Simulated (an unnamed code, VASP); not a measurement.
**MoSe2: VASP beside the unnamed code**

```xyz
6
Lattice="3.2769 0.0000 0.0000 -1.6385 2.8379 0.0000 0.0000 0.0000 12.7301" Properties=species:S:1:pos:R:3 pbc="T T T"
Mo    0.0000    1.8919    3.1825
Mo    1.6385    0.9460    9.5475
Se    0.0000    1.8919    7.8734
Se    1.6385    0.9460    1.5084
Se    0.0000    1.8919   11.2216
Se    1.6385    0.9460    4.8566
```

Alike in both runs: functional PBE; dispersion D3(BJ); k mesh 15 × 15 × 4; occupations gaussian, width 0.02 eV; no spin polarisation.

The unnamed code relaxed the structure, and its values are those at the end. VASP's run is a single point on that final structure, the one shown.

```csv
,VASP,unnamed code
version,VASP 6.6.1,unnamed code
potentials or method,"VASP PAW PBE potentials, release 64 (Mo_sv, Se)","scalar-relativistic, plane waves, PAW"
plane-wave cutoff (eV),500,420
valence electrons in the cell,52,92
```

The unnamed code gave:

- gap on the k mesh at the Fermi level (eV): 0.77
- least direct gap on the mesh (eV): 1.46
- pressure (GPa): 0.0
- rms of the force components (eV/Å): 0.000

**Question.** Estimate VASP's values.

**Answer.** gap on the k mesh at the Fermi level (eV): 0.76; least direct gap on the mesh (eV): 1.46; pressure (GPa): 0.3; rms of the force components (eV/Å): 0.017.

VASP's potentials hold 52 valence electrons a cell and the unnamed code's 92, so a difference there can come from the potentials and not from the codes.

Time and hardware:

- unnamed code: 46 s of wall time on 2 threads of an Arm Neoverse V2, started by `dft run input.yaml --threads 2 --pin off --max-ram 5120MiB --backend cpu --events-out ev --progress --plain --runs-dir out`.

Each time is that of a single run on a shared host, so it is rough. The unnamed code's time covers its whole relaxation, of 4 steps. The unnamed code was a development build.
